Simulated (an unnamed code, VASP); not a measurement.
# CdGaC6N6: VASP beside the unnamed code

```
Cd Ga C N
1.0
     0.00000    5.58974    5.58974
     5.58974    0.00000    5.58974
     5.58974    5.58974    0.00000
Cd Ga C N
1 1 6 6
Direct
  0.50000 0.50000 0.50000
  0.00000 0.00000 0.00000
  0.81053 0.18947 0.18947
  0.18947 0.81053 0.18947
  0.18947 0.18947 0.81053
  0.18947 0.81053 0.81053
  0.81053 0.18947 0.81053
  0.81053 0.81053 0.18947
  0.70645 0.29355 0.29355
  0.29355 0.70645 0.29355
  0.29355 0.29355 0.70645
  0.29355 0.70645 0.70645
  0.70645 0.29355 0.70645
  0.70645 0.70645 0.29355
```

Alike in both runs: functional PBE; k mesh 6 × 6 × 6; occupations gaussian, width 0.1 eV; no spin polarisation.

The unnamed code relaxed the structure, and its values are those at the end. VASP's run is a single point on that final structure, the one shown.

|  | VASP | unnamed code |
| --- | --- | --- |
| version | VASP 6.6.1 | unnamed code |
| potentials or method | VASP PAW PBE potentials, release 64 (Cd, Ga_d, C, N) | scalar-relativistic, plane waves, PAW |
| plane-wave cutoff (eV) | 520 | 420 |
| valence electrons in the cell | 79 | 87 |

|  | VASP | unnamed code | unnamed code less VASP |
| --- | --- | --- | --- |
| gap on the k mesh at the Fermi level (eV) | none | none | - |
| pressure (GPa) | 0.4 | 0.0 | -0.46 |
| rms of the force components (eV/Å) | 0.220 | 0.001 | -0.2185 |

A gap of «none» marks a metal or a gap that the smearing closes. One of these differences is far larger than is usual between the two programs; its cause wasn't traced. With one functional, cell and mesh, what is left measures potentials, basis and numerics. VASP's potentials hold 79 valence electrons a cell and the unnamed code's 87, so a difference there can come from the potentials and not from the codes.

Noted on VASP's run: the standard files for N, O and F lose accuracy on very short bonds.

How long it took:

- unnamed code: 30 s of wall time on 1 thread of an Intel Xeon 6975P-C (Granite Rapids), started by `dft run input.yaml --threads 1 --pin off --max-ram 2560MiB --backend cpu --events-out ev --progress --plain --runs-dir out`.

Each run was timed once on a host shared with other jobs, which can slow it. The unnamed code's time covers its whole relaxation, of 3 steps. The unnamed code was a development build. These times show the scale of the cost.
